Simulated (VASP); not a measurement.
A run of VASP 6.6.1:

INCAR

```
SYSTEM = Zr
PREC     = Accurate       ! precision mode
ENCUT    = 520            ! plane-wave cutoff, eV
EDIFF    = 1E-6           ! SCF threshold, eV
ISMEAR   = -1             ! smearing method
SIGMA    = 0.1            ! smearing width, eV
LREAL    = .FALSE.        ! projectors in reciprocal space
LASPH    = .TRUE.         ! aspherical terms in the spheres
NELM     = 80             ! most SCF steps
ALGO     = Normal         ! electronic algorithm
ISIF     = 2              ! what is computed and relaxed
LWAVE    = .FALSE.        ! write WAVECAR
LCHARG   = .FALSE.        ! write CHGCAR
GGA      = PE             ! functional
NBANDS   = 19             ! bands
```

The input KPOINTS:

```
Automatic mesh
0
G
  17 17 9
  0 0 0
```

The input POSCAR:

```
Zr
1.0
    2.4612729064      0.0000000000      0.0000000000
   -1.2306364532      2.1315248626      0.0000000000
    0.0000000000      0.0000000000      4.4144607799
Zr
2
Direct
    0.3333333333      0.6666666667      0.2500000000
    0.6666666667      0.3333333333      0.7500000000
```

Potentials or basis: VASP PAW PBE potentials, release 64 (Zr_sv).

Run with:

```sh
$ cat potpaw_PBE.64/Zr_sv/POTCAR > POTCAR
$ mpirun -np 1 vasp_std > vasp.out
```

Hardware: 1 thread of Intel(R) Xeon(R) Platinum 8488C (Sapphire Rapids) (shared host).

Problem. Estimate the wall time of this run.

Solution. It took 51 s on 1 thread of Intel(R) Xeon(R) Platinum 8488C (Sapphire Rapids) (shared host), peak memory 0.17 GiB. Counts: scf iterations 13, k points 165.
